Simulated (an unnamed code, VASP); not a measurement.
**NiGe in VASP and in the unnamed code**

File INCAR:

```
PREC = Accurate
ENCUT = 600
EDIFF = 1E-6
ISMEAR = 0
SIGMA = 0.1
LREAL = F
LASPH = T
NELM = 80
ALGO = Normal
ISIF = 3
LWAVE = F
LCHARG = F
GGA = PE
IBRION = 2
NSW = 100
EDIFFG = -0.05
```

File KPOINTS:

```
regular mesh
0
Gamma
  6 6 6
```

The input POSCAR:

```
NiGe
1.0
    0.0000000000      2.5377763786      2.5377763786
    2.5377763786      0.0000000000      2.5377763786
    2.5377763786      2.5377763786      0.0000000000
Ni Ge
1 1
Direct
    0.0000000000      0.0000000000      0.0000000000
    0.2500000000      0.2500000000      0.2500000000
```

Input for the unnamed code:

```yaml
crystal:
  lattice:
    - [0.0, 2.5377763786, 2.5377763786]
    - [2.5377763786, 0.0, 2.5377763786]
    - [2.5377763786, 2.5377763786, 0.0]
  atoms:
    - { symbol: Ni, position: [0.0, 0.0, 0.0] }
    - { symbol: Ge, position: [0.25, 0.25, 0.25] }
basis:
  ecutwfc: 420
kpoints:
  mp_grid: { grid: [6, 6, 6] }
hamiltonian:
  xc: pbe
scf:
  occupations: { method: gaussian, width: 0.1 }
output:
  forces: true
  stress: true
  eigenvalues: true
relax:
  adjacent_minimum: "off"
  f_tol: 0.05
  max_steps: 80
  cell: { stress_tol: 0.5 }
```

Alike in both runs: task relaxation of cell and atoms; functional PBE; k mesh 6 × 6 × 6; occupations gaussian, width 0.1 eV; no spin polarisation.

|  | VASP | unnamed code |
| --- | --- | --- |
| version | VASP 6.6.1 | unnamed code |
| potentials or method | VASP PAW PBE potentials, release 64 (Ni, Ge_d), cutoff 600 eV | scalar-relativistic, plane waves, PAW |
| valence electrons in the cell | 24 | 32 |

VASP gave:

```
gap on the k mesh at the Fermi level, each at its own relaxed structure (eV) : none
relaxed volume (Å³/atom)                                                     : 18.97
relaxed cell length with the largest relative difference (Å)                 : 3.772
```

**Question.** Which values does the unnamed code return?

**Answer.** gap on the k mesh at the Fermi level, each at its own relaxed structure (eV): none; relaxed volume (Å³/atom): 18.89; relaxed cell length with the largest relative difference (Å): 3.766.

A gap of «none» marks a metal or a gap that the smearing closes. VASP's potentials hold 24 valence electrons a cell and the unnamed code's 32, so a difference there can come from the potentials and not from the codes.

Noted on VASP's run: the volume moved by over 15 %.

Time and hardware:

|  | VASP | unnamed code |
| --- | --- | --- |
| wall time | not given | 2.8 s |
| run on | 1 core | 1 thread |
| processor | AMD EPYC 9R45 (Zen 5) | AMD EPYC 9R45 (Zen 5) |
| launch command | `mpirun -np 1 vasp_std > vasp.out` | `dft run input.yaml --threads 1 --pin off --max-ram 2560MiB --backend cpu --events-out ev --progress --plain --runs-dir out` |

Each run was timed once on a shared host, so it is rough. The unnamed code's time covers its whole relaxation, of 5 steps. The unnamed code was a development build. These times show the scale of the cost.
